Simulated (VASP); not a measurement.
Here is a VASP 6.6.1 calculation.

Contents of INCAR:

```
  ALGO = Normal
  EDIFF = 1E-6
  ENCUT = 520
  GGA = PE
  GGA_COMPAT = False
  ISIF = 2
  ISMEAR = -1
  LASPH = True
  LCHARG = False
  LREAL = False
  LWAVE = False
  NBANDS = 86
  NELECT = 136.0
  NELM = 120
  PREC = Accurate
  SIGMA = 0.01
```

File KPOINTS:

```
k-points
0
Gamma
  1 1 1
```

File POSCAR:

```
TaSi7O16
1.0
    0.0000000000      5.0813926894      7.0944098913
    5.0813926894      0.0000000000      7.0944098913
    5.0813926894      5.0813926894      0.0000000000
Si Ta O
7 1 16
Direct
    0.2712422887      0.2531733112      0.4415363971
    0.7291768738      0.7471157183      0.9670342690
    0.0454211885      0.6922050781      0.1329052705
    0.5913077665      0.1511729405      0.6312264093
    0.4094570106      0.8477537365      0.3755207226
    0.9554681013      0.3084769693      0.8704801647
    0.0005873382     -0.0002176473      0.3102077780
    0.4997578040      0.5003887821      0.7813889711
    0.1591559166      0.2180252961      0.6840036174
    0.5456007989      0.7523524493      0.1626413960
    0.4873459844      0.2753851499      0.8157020564
    0.9783126194      0.8495469173      0.2629982881
    0.4560581282      0.2463405274      0.4584048211
    0.8404966672      0.7843551907      1.0606228031
    0.1977522110      0.8694897760      0.4173864979
    0.7868618842      0.3254331585      0.8073633228
    0.0233845268      0.1492323473      0.0899690613
    0.5117728831      0.7270819178      0.5808022736
    0.3539260348      0.0796343653      0.3238150343
    0.8862656948      0.5261008091      0.8928369703
    0.2118237569      0.6777058255      0.9167550981
    0.8029949472      0.1298636596      0.4843173423
    0.1152823156      0.4735015871      0.3019996850
    0.6459872953      0.9201234060      0.7581747742
```

Potentials or basis: VASP PAW PBE potentials, release 64 (Si, Ta_pv, O).

The run is started by

```sh
$ cat potpaw_PBE.64/Si/POTCAR potpaw_PBE.64/Ta_pv/POTCAR potpaw_PBE.64/O/POTCAR > POTCAR
$ mpirun -np 1 vasp_gam > vasp.out
```

Task: Predict the largest force.

Result: 0.200 eV/Å.

Forces on the atoms (eV/Å):
```
Si   0.014 -0.009  0.003
Si  -0.032  0.013 -0.017
Si   0.138  0.006 -0.112
Si  -0.114 -0.055 -0.051
Si  -0.061 -0.176  0.073
Si   0.023  0.118  0.104
Si  -0.030 -0.019 -0.007
Ta   0.064  0.036  0.028
O    0.029 -0.001 -0.052
O    0.047  0.018 -0.021
O    0.036 -0.008  0.077
O   -0.025 -0.001  0.014
O    0.015  0.056  0.013
O    0.008  0.033  0.045
O    0.011  0.073  0.004
O   -0.009 -0.097 -0.093
O   -0.001 -0.024 -0.008
O   -0.016  0.079 -0.115
O   -0.031 -0.002 -0.001
O    0.014 -0.038 -0.007
O   -0.112  0.022  0.093
O    0.050  0.005  0.012
O   -0.029  0.005  0.026
O    0.009 -0.035 -0.004
```

Caveat: the k points lie up to 0.98 Å⁻¹ apart, too coarse for converged energies, forces and pressures; the cell carries a net charge on a neutralising background, which shifts energy and pressure.

Run time: the PBE single point behind this (24 atoms in its input) took 83 s of wall time on one MPI rank of Intel Xeon (Emerald Rapids). The host was shared, so the time is rough.
